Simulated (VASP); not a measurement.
# CaF2: single point with HSE06

The system is CaF2.

```xyz
3
Lattice="0.0000 2.7196 2.7196 2.7427 0.0000 2.7196 2.7427 2.7196 0.0000" Properties=species:S:1:pos:R:3 pbc="T T T"
Ca    0.0000    0.0000    0.0000
F     1.3714    1.3598    1.3598
F     4.1141    4.0794    4.0794
```

This cell differs from its parent crystal: uniaxial x strain +0.9%.

```json
{"Program": "VASP 6.6.1", "Task": "single point", "Functional": "HSE06", "Potentials or basis": "VASP PAW PBE potentials, release 64 (Ca_sv, F)", "Cutoff": "520 eV", "k mesh": "6 × 6 × 6", "Occupations": "gaussian, width 0.01 eV", "Spin": "no spin polarisation"}
```

* Pressure: 1.1 GPa
* Band gap on the k mesh: 9.35 eV (least direct gap 9.61 eV)

Stress tensor (GPa, compression positive):
```
0.38 0.00 0.00
0.00 1.40 0.00
0.00 0.00 1.40
```

Levels at points of the mesh, in eV from the valence-band top:
| k point | band 8 | band 9 | band 10 | band 11 | band 12 | band 13 | band 14 | band 15 | band 16 | band 17 |
| --- | --- | --- | --- | --- | --- | --- | --- | --- | --- | --- |
| (0.00, 0.00, 0.00) | -2.24 | -2.21 | -0.32 | -0.27 | -0.27 | 9.35 | 11.78 | 11.84 | 14.08 | 14.11 |
| (0.50, 0.00, 0.00) | -1.58 | -1.37 | -1.30 | -0.91 | -0.90 | 12.03 | 12.04 | 12.43 | 12.81 | 13.80 |
| (0.50, 0.50, 0.00) | -1.78 | -1.74 | -0.43 | -0.36 | 0.00 | 10.44 | 12.23 | 12.89 | 13.73 | 13.74 |
| (0.00, 0.50, 0.50) | -1.76 | -1.76 | -0.37 | -0.37 | -0.05 | 10.44 | 12.16 | 12.88 | 13.71 | 13.71 |

It took 50 min on 4 MPI ranks on Intel(R) Xeon(R) Platinum 8375C CPU @ 2.90GHz (Ice Lake), with other jobs on the host, peak memory 0.29 GiB a rank.

Caveat: the cell differs from its parent crystal (uniaxial x strain +0.9%); the PAW data sets were made with another functional, which shifts forces and pressure a little. A k mesh can miss the band edges.
